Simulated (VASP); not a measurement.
# TePb (Fm-3m) in VASP: notebook

Aim: see how the results for TePb move with the level of theory and the settings. Levels: RPBE, LDA. Tasks: relaxation of cell and atoms, single point.

All numbers are computed with VASP 6.6.1; they aren't measurements. Logs are shortened: lines on timing, memory, paths and dates and some standing lists are left out, and cuts for length are marked.

## Step 1: The cell of the first run

It takes space group Fm-3m (No. 225, cubic). The conventional cell has a = 6.462 Å, b = 6.462 Å, c = 6.462 Å, α = 90.00°, β = 90.00°, γ = 90.00°. Te (site symmetry m-3m) has 6 Pb at 3.23 Å within 4.3 Å. Pb (site symmetry m-3m) has 6 Te at 3.23 Å within 4.3 Å.

## Step 2: Relaxation of cell and atoms, RPBE

INCAR reads:

```
SYSTEM = TePb
PREC = Accurate ; ENCUT = 500
EDIFF = 1E-7 ; ISMEAR = 1
SIGMA = 0.02 ; LREAL = .False.
LASPH = .True. ; NELM = 120
ALGO = Normal ; ISIF = 3
LWAVE = .False. ; LCHARG = .False.
GGA = RP ; IBRION = 2
NSW = 80 ; EDIFFG = -0.01
GGA_COMPAT = .False. ; NELMIN = 4
```

KPOINTS reads:

```
Automatic mesh
0
Gamma
  5 5 5
  0 0 0
```

POSCAR reads:

```
TePb
1.0
    0.0000000000      3.2310000000      3.2310000000
    3.2310000000      0.0000000000      3.2310000000
    3.2310000000      3.2310000000      0.0000000000
Te Pb
1 1
Direct
    0.5000000000      0.5000000000      0.5000000000
    0.0000000000      0.0000000000      0.0000000000
```

Potentials or basis: VASP PAW PBE potentials, release 64 (Te, Pb_d).

On the command line:

```bash
$ cat potpaw_PBE.64/Te/POTCAR potpaw_PBE.64/Pb_d/POTCAR > POTCAR
$ mpirun -np 1 vasp_std > vasp.out
```

OUTCAR:

```text
SYSTEM = TePb
   PREC = Accurate
   ENCUT = 500
   EDIFF = 1E-7
   ISMEAR = 1
   LREAL = .False.
   LASPH = .True.
   NELM = 120
   ISIF = 3
   GGA = RP
   IBRION = 2
   NSW = 80
   EDIFFG = -0.01
   NELMIN = 4

 ion  position               nearest neighbor table
   1  0.500  0.500  0.500-   2 3.23   2 3.23   2 3.23   2 3.23   2 3.23   2 3.23
   2  0.000  0.000  0.000-   1 3.23   1 3.23   1 3.23   1 3.23   1 3.23   1 3.23

  LATTYP: Found a face centered cubic cell.
 ALAT       =     6.4620000000

  Lattice vectors:

 A1 = (   0.0000000000,   3.2310000000,   3.2310000000)
 A2 = (   3.2310000000,   0.0000000000,   3.2310000000)
 A3 = (   3.2310000000,   3.2310000000,   0.0000000000)

Analysis of symmetry for initial positions (statically):
=====================================================================
 Subroutine PRICEL returns:
 Original cell was already a primitive cell.

 Routine SETGRP: Setting up the symmetry group for a
 face centered cubic supercell.

 Subroutine GETGRP returns: Found 48 space group operations
 (whereof 48 operations were pure point group operations)
 out of a pool of 48 trial point group operations.

The static configuration has the point symmetry O_h .

Analysis of symmetry for dynamics (positions and initial velocities):
=====================================================================
 Subroutine PRICEL returns:
 Original cell was already a primitive cell.

 Routine SETGRP: Setting up the symmetry group for a
 face centered cubic supercell.

 Subroutine GETGRP returns: Found 48 space group operations
 (whereof 48 operations were pure point group operations)
 out of a pool of 48 trial point group operations.

The dynamic configuration has the point symmetry O_h .

 Subroutine INISYM returns: Found 48 space group operations
 (whereof 48 operations are pure point group operations),
 and found     1 'primitive' translations

----------------------------------------------------------------------------------------

                                     Primitive cell

  volume of cell :      67.4592

  direct lattice vectors                    reciprocal lattice vectors
     0.000000000  3.231000000  3.231000000    -0.154750851  0.154750851  0.154750851
     3.231000000  0.000000000  3.231000000     0.154750851 -0.154750851  0.154750851
     3.231000000  3.231000000  0.000000000     0.154750851  0.154750851 -0.154750851

  length of vectors
     4.569324020  4.569324020  4.569324020     0.268036337  0.268036337  0.268036337

  position of ions in fractional coordinates (direct lattice)
     0.500000000  0.500000000  0.500000000
     0.000000000  0.000000000  0.000000000

  ion indices of the primitive-cell ions
   primitive index   ion index
                 1           1
                 2           2

----------------------------------------------------------------------------------------

 KPOINTS: Automatic mesh

Automatic generation of k-mesh.
 Grid dimensions read from file:
 generate k-points for:    5    5    5

 Generating k-lattice:

  Cartesian coordinates                     Fractional coordinates (reciprocal lattice)
    -0.030950170  0.030950170  0.030950170     0.200000000  0.000000000  0.000000000
     0.030950170 -0.030950170  0.030950170     0.000000000  0.200000000  0.000000000
     0.030950170  0.030950170 -0.030950170     0.000000000  0.000000000  0.200000000

  Length of vectors
     0.053607267  0.053607267  0.053607267

  Shift w.r.t. Gamma in fractional coordinates (k-lattice)
     0.000000000  0.000000000  0.000000000

 Subroutine IBZKPT returns following result:
 ===========================================

 Found     10 irreducible k-points:

 Following reciprocal coordinates:
            Coordinates               Weight
  0.000000  0.000000  0.000000      1.000000
  0.200000  0.000000  0.000000      8.000000
  0.400000  0.000000  0.000000      8.000000
  0.200000  0.200000  0.000000      6.000000
  0.400000  0.200000  0.000000     24.000000
 -0.400000  0.200000  0.000000     24.000000
 -0.200000  0.200000  0.000000     12.000000
  0.400000  0.400000  0.000000      6.000000
 -0.400000  0.400000  0.000000     12.000000
 -0.400000  0.400000  0.200000     24.000000
   k-points           NKPTS =     10   k-points in BZ     NKDIM =     10   number of bands    NBANDS=     14
   number of dos      NEDOS =    301   number of ions     NIONS =      2
   total plane-waves  NPLWV =  46656
   dimension x,y,z NGX =    36 NGY =   36 NGZ =   36
   dimension x,y,z NGXF=    72 NGYF=   72 NGZF=   72
   ions per type =               1   1
   NGX,Y,Z   is equivalent  to a cutoff of  13.10, 13.10, 13.10 a.u.
   NGXF,Y,Z  is equivalent  to a cutoff of  26.20, 26.20, 26.20 a.u.
 SYSTEM =  TePb
   PREC   = accura    normal or accurate (medium, high low for compatibility)
   ISTART =      0    job   : 0-new  1-cont  2-samecut
   ICHARG =      2    charge: 1-file 2-atom 10-const
   ISPIN  =      1    spin polarized calculation?
   LNONCOLLINEAR =      F non collinear calculations
   LSORBIT =      F    spin-orbit coupling
   LASPH  =      T    aspherical Exc in radial PAW
   ENCUT  =  500.0 eV  36.75 Ry    6.06 a.u.   8.33  8.33  8.33*2*pi/ulx,y,z
   NELM   =    120;   NELMIN=  4; NELMDL= -5     # of ELM steps
   EDIFF  = 0.1E-06   stopping-criterion for ELM
   LREAL  =      F    real-space projection
   EDIFFG = -.1E-01   stopping-criterion for IOM
   NSW    =     80    number of steps for IOM
   IBRION =      2    ionic relax: 0-MD 1-quasi-New 2-CG
   NFREE  =      1    steps in history (QN), initial steepest desc. (CG)
   ISIF   =      3    stress and relaxation
   ISYM   =      2    0-nonsym 1-usesym 2-fastsym
   POTIM  = 0.5000    time-step for ionic-motion
   TEBEG  =    0.0;   TEEND  =   0.0 temperature during run
   PSTRESS=    0.0 pullay stress
   NELECT =      20.0000    total number of electrons
   NUPDOWN=      -1.0000    fix difference up-down
   EMIN   =  10.00;   EMAX   =-10.00  energy-range for DOS
   EFERMI =   0.00;   METHOD = LEGACY
   ISMEAR =     1;   SIGMA  =   0.02  broadening in eV -4-tet -1-fermi 0-gaus
   EFERMI_NEDOS =   21; number of points for ismear=-14 and -15
   IALGO  =     38    algorithm
   IMIX   =      4    mixing-type and parameters
     AMIX     =   0.40;   BMIX     =  1.00
     AMIX_MAG =   1.60;   BMIX_MAG =  1.00
  volume/ion in A,a.u.               =      33.73       227.62
  Fermi-wavevector in a.u.,A,eV,Ry     =   1.091619  2.062861 16.213147  1.191633
  Thomas-Fermi vector in A             =   2.227868
   LORBIT       =      0    0 simple, 1 ext, 2 COOP (PROOUT), +10 PAW based schemes
   GGA     = RP    functional components
   LHFCALC =     F    Hartree Fock is set to
   AEXX    =    0.0000 exact exchange contribution
   IVDW    =     0    specifies the selected vdW correction
   LEPSILON=     F    determine dielectric tensor
   LRPA    =     F    only Hartree local field effects (RPA)
 conjugate gradient relaxation of ions
 non-spin polarized calculation
 Methfessel and Paxton  Order N= 1 SIGMA  =   0.02
  energy-cutoff  :      500.00
  volume of cell :       67.46
 maximum number of plane-waves:      1736
 NGX is ok and might be reduce to    36

--------------------------------------- Ionic step        1  -------------------------------------------

 number of electron      20.0000003 magnetization

 Free energy of the ion-electron system (eV)
  ---------------------------------------------------
  ext. energy  EPLUGINS =         0.00000000
  ---------------------------------------------------
  free energy    TOTEN  =        -6.77789162 eV

  energy without entropy =       -6.77808483  energy(sigma->0) =       -6.77795603

 E-fermi :   5.5937     XC(G=0):  -9.1731

 val. band max:        5.5782372431   @ k =  -0.2000   0.2000   0.0000
 cond. band min:       6.8479541591   @ k =   0.4000   0.0000   0.0000
 fundamental gap:      1.2697169160
 Fermi energy:         5.5936528186

 k-point     1 :       0.0000    0.0000    0.0000
  band No.  band energies     occupation
      1     -11.0502      2.00000
      2     -11.0502      2.00000
      3     -11.0444      2.00000
      4     -11.0444      2.00000
      5     -11.0444      2.00000
      6      -6.2573      2.00000
      7       0.1835      2.00000
      8       4.3866      2.00000
      9       4.3866      2.00000
     10       4.3866      2.00000
     11       9.8588      0.00000
     12       9.8588      0.00000
     13       9.8588      0.00000
     14      11.5571      0.00000

 k-point     2 :       0.2000    0.0000    0.0000
  band No.  band energies     occupation
      1     -11.0551      2.00000
      2     -11.0551      2.00000
      3     -11.0435      2.00000
      4     -11.0388      2.00000
      5     -11.0388      2.00000
      6      -5.9197      2.00000
      7      -0.8178      2.00000
      8       4.4901      2.00000
      9       4.4901      2.00000
     10       4.9113      2.00000
[... 196 lines left out ...]
 POSITION                                       TOTAL-FORCE (eV/Angst)
 -----------------------------------------------------------------------------------
      3.34993      3.34993      3.34993         0.000000      0.000000     -0.000000
      0.00000      3.34993      3.34993        -0.000000     -0.000000      0.000000
 -----------------------------------------------------------------------------------
    total drift:                               -0.000000     -0.000000      0.000000

  FREE ENERGIE OF THE ION-ELECTRON SYSTEM (eV)
  ---------------------------------------------------
  free  energy   TOTEN  =        -6.8388821793 eV

  energy  without entropy=       -6.8389935989  energy(sigma->0) =       -6.83891932

--------------------------------------- Ionic step        3  -------------------------------------------

 number of electron      19.9999998 magnetization

 Free energy of the ion-electron system (eV)
  ---------------------------------------------------
  ext. energy  EPLUGINS =         0.00000000
  ---------------------------------------------------
  free energy    TOTEN  =        -6.84221924 eV

  energy without entropy =       -6.84233143  energy(sigma->0) =       -6.84225664

 E-fermi :   4.5861     XC(G=0):  -8.7698

 val. band max:        4.5692520554   @ k =  -0.2000   0.2000   0.0000
 cond. band min:       5.8943739820   @ k =   0.4000   0.0000   0.0000
 fundamental gap:      1.3251219266
 Fermi energy:         4.5860805322

 k-point     1 :       0.0000    0.0000    0.0000
  band No.  band energies     occupation
      1     -12.0156      2.00000
      2     -12.0156      2.00000
      3     -12.0156      2.00000
      4     -12.0153      2.00000
      5     -12.0153      2.00000
      6      -6.6446      2.00000
      7      -1.1056      2.00000
      8       3.6333      2.00000
      9       3.6333      2.00000
     10       3.6333      2.00000
     11       8.6776      0.00000
     12       8.6776      0.00000
     13       8.6776      0.00000
     14      10.6868      0.00000

 k-point     2 :       0.2000    0.0000    0.0000
  band No.  band energies     occupation
      1     -12.0188      2.00000
      2     -12.0188      2.00000
      3     -12.0148      2.00000
      4     -12.0112      2.00000
      5     -12.0112      2.00000
      6      -6.3489      2.00000
      7      -1.8654      2.00000
      8       3.7263      2.00000
      9       3.7263      2.00000
     10       3.9943      2.00000
[... 160 lines left out ...]
 POSITION                                       TOTAL-FORCE (eV/Angst)
 -----------------------------------------------------------------------------------
      3.32636      3.32636      3.32636         0.000000      0.000000      0.000000
      0.00000      0.00000      0.00000         0.000000      0.000000     -0.000000
 -----------------------------------------------------------------------------------
    total drift:                               -0.000000      0.000000      0.000000

  FREE ENERGIE OF THE ION-ELECTRON SYSTEM (eV)
  ---------------------------------------------------
  free  energy   TOTEN  =        -6.8422192390 eV

  energy  without entropy=       -6.8423314276  energy(sigma->0) =       -6.84225664

 reached required accuracy - stopping structural energy minimisation
```

It took 30 s on 1 thread of Intel Xeon 8481C, shared host; peak memory 0.21 GiB.

Results:

```
Free energy                           : -6.8422 eV
Relaxed volume                        : 36.81 Å³/atom
Relaxed cell                          : a = 4.704 Å, b = 4.704 Å, c = 4.704 Å, α = 60.00°, β = 60.00°, γ = 60.00°
Space group after relaxing (to 0.1 Å) : Fm-3m (No. 225)
Energy gained by relaxing             : 32.2 meV/atom
Ionic steps                           : 3
Pressure after relaxing               : 0.0 GPa
```

Step by step:
| step | energy change (eV) | largest force (eV/Å) | pressure (GPa) | volume (Å³) |
| --- | --- | --- | --- | --- |
| 1 | 0.0000 | 0.0000 | 3.62 | 67.46 |
| 2 | -0.0610 | 0.0000 | -0.67 | 75.19 |
| 3 | -0.0643 | 0.0000 | 0.02 | 73.61 |

Final structure:
```
Te Pb
1.0
     0.00000    3.32636    3.32636
     3.32636    0.00000    3.32636
     3.32636    3.32636    0.00000
Te Pb
1 1
Cartesian
  3.3264 3.3264 3.3264
  0.0000 0.0000 0.0000
```

Caveat: this odd mesh misses L, so gap, dielectric constants and Born charges aren't listed; the PAW data sets were made with another functional, which shifts forces and pressure a little; spin-orbit coupling is left out, which moves the levels of the heavy elements.

[end of part 1 of 2]
